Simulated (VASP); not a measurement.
A run of VASP 6.6.1:

File INCAR:

```
ALGO = Normal
DIPOL = 0.5 0.5 0.308
EDIFF = 1E-6
ENCUT = 520
GGA = PE
GGA_COMPAT = F
IDIPOL = 3
ISIF = 2
ISMEAR = 1
LASPH = T
LCHARG = T
LDIPOL = T
LELF = T
LREAL = F
LVACPOTAV = T
LVHAR = T
LWAVE = F
NBANDS = 19
NELM = 120
NELMDL = -8
PREC = Accurate
SIGMA = 0.05
```

KPOINTS

```
k-points
0
Gamma
  6 6 1
```

POSCAR

```
CrSeO
1.0
    3.0216951281      0.0000000000      0.0000000000
   -1.5108475640      2.6168647435      0.0000000000
    0.0000000000      0.0000000000     29.2326615688
Cr O Se
1 1 1
Direct
    0.0000000000      0.0000000000      0.3193333038
    0.3333333333      0.6666666667      0.3447612051
    0.6666666667      0.3333333333      0.2595299081
```

Potentials or basis: VASP PAW PBE potentials, release 64 (Cr_pv, O, Se).

The run is started by

```console
$ cat potpaw_PBE.64/Cr_pv/POTCAR potpaw_PBE.64/O/POTCAR potpaw_PBE.64/Se/POTCAR > POTCAR
$ mpirun -np 1 vasp_std > vasp.out
```

Hardware: 1 thread of Intel Xeon 8481C, on a shared host.

Problem. Estimate the wall time of this run.

Solution. Run time: 67 s on 1 thread of Intel Xeon 8481C (shared host), peak memory 0.36 GiB. Counts: scf iterations 28, k points 7.
